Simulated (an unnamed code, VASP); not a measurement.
# MgO: VASP beside the unnamed code

The input POSCAR:

```
MgO
1.0
    3.2882172536      0.0000000000      0.0000000000
   -1.6441086268      2.8476796748      0.0000000000
    0.0000000000      0.0000000000      5.0343661375
Mg O
2 2
Direct
    0.3333333333      0.6666666667     -0.0098385294
    0.6666666667      0.3333333333      0.4901614706
    0.3333333333      0.6666666667      0.3848385294
    0.6666666667      0.3333333333      0.8848385294
```

Contents of INCAR.step1:

```
PREC     = Accurate       # precision mode
ENCUT    = 660            # plane-wave cutoff, eV
ISMEAR   = 0              # smearing method
SIGMA    = 0.001          # smearing width, eV
LREAL    = False          # projectors in reciprocal space
LASPH    = True           # aspherical terms in the spheres
NELM     = 120            # most SCF steps
NBANDS   = 16             # bands
GGA      = PE             # functional
ALGO     = Normal         # electronic algorithm
EDIFF    = 1E-5           # SCF threshold, eV
LWAVE    = True           # write WAVECAR
LCHARG   = False          # write CHGCAR
GGA_COMPAT= False
```

INCAR.step2

```
PREC     = Accurate       # precision mode
ENCUT    = 660            # plane-wave cutoff, eV
EDIFF    = 1E-6           # SCF threshold, eV
ISMEAR   = 0              # smearing method
SIGMA    = 0.001          # smearing width, eV
LREAL    = False          # projectors in reciprocal space
LASPH    = True           # aspherical terms in the spheres
NELM     = 120            # most SCF steps
ALGO     = Normal         # electronic algorithm
ISIF     = 2              # what is computed and relaxed
LWAVE    = False          # write WAVECAR
LCHARG   = True           # write CHGCAR
METAGGA  = R2SCAN         # meta-GGA
LMIXTAU  = True         
LELF     = True           # ELF
LVHAR    = True         
NBANDS   = 16             # bands
ISTART   = 1            
GGA_COMPAT= False
```

Contents of KPOINTS:

```
regular mesh
0
Gamma
  6 6 4
```

Input for the unnamed code:

```yaml
crystal:
  lattice:
    - [3.2882172536, 0.0, 0.0]
    - [-1.6441086268, 2.8476796748, 0.0]
    - [0.0, 0.0, 5.0343661375]
  atoms:
    - { symbol: Mg, position: [0.3333333333, 0.6666666667, -0.0098385294] }
    - { symbol: Mg, position: [0.6666666667, 0.3333333333, 0.4901614706] }
    - { symbol: O, position: [0.3333333333, 0.6666666667, 0.3848385294] }
    - { symbol: O, position: [0.6666666667, 0.3333333333, 0.8848385294] }
kpoints:
  mp_grid: { grid: [6, 6, 4] }
hamiltonian:
  xc: r2scan
scf:
  occupations: { method: gaussian, width: 0.001 }
  n_extra_bands: 5
output:
  forces: true
  stress: true
  eigenvalues: true
```

Alike in both runs: task single point; functional r2SCAN; k mesh 6 × 6 × 4; occupations gaussian, width 0.001 eV; no spin polarisation.

|  | VASP | unnamed code |
| --- | --- | --- |
| version | VASP 6.6.1 | unnamed code |
| potentials or method | VASP PAW PBE potentials, release 64 (Mg, O) | plane waves |
| plane-wave cutoff (eV) | 660 | 500 |
| valence electrons in the cell | 16 | 32 |

The unnamed code gave:

* gap on the k mesh at the Fermi level (eV): 4.22
* pressure (GPa): 0.0

Problem. What did VASP give for the same quantities?

Solution. gap on the k mesh at the Fermi level (eV): 4.21; pressure (GPa): -0.8.

VASP's potentials were made for PBE, not for r2SCAN. VASP's potentials hold 16 valence electrons a cell and the unnamed code's 32, so a difference there can come from the potentials and not from the codes.

Cost of the runs:

- unnamed code: 2.6 s of wall time on 4 threads of an Arm Neoverse N1, started by `dft run input.yaml --threads 4 --pin off --max-ram 3686MiB --backend cpu --events-out ev --progress --plain --runs-dir out`.

Each run was timed once on a shared host, so it is rough. A time includes anything else that the run computed. The unnamed code was a development build.
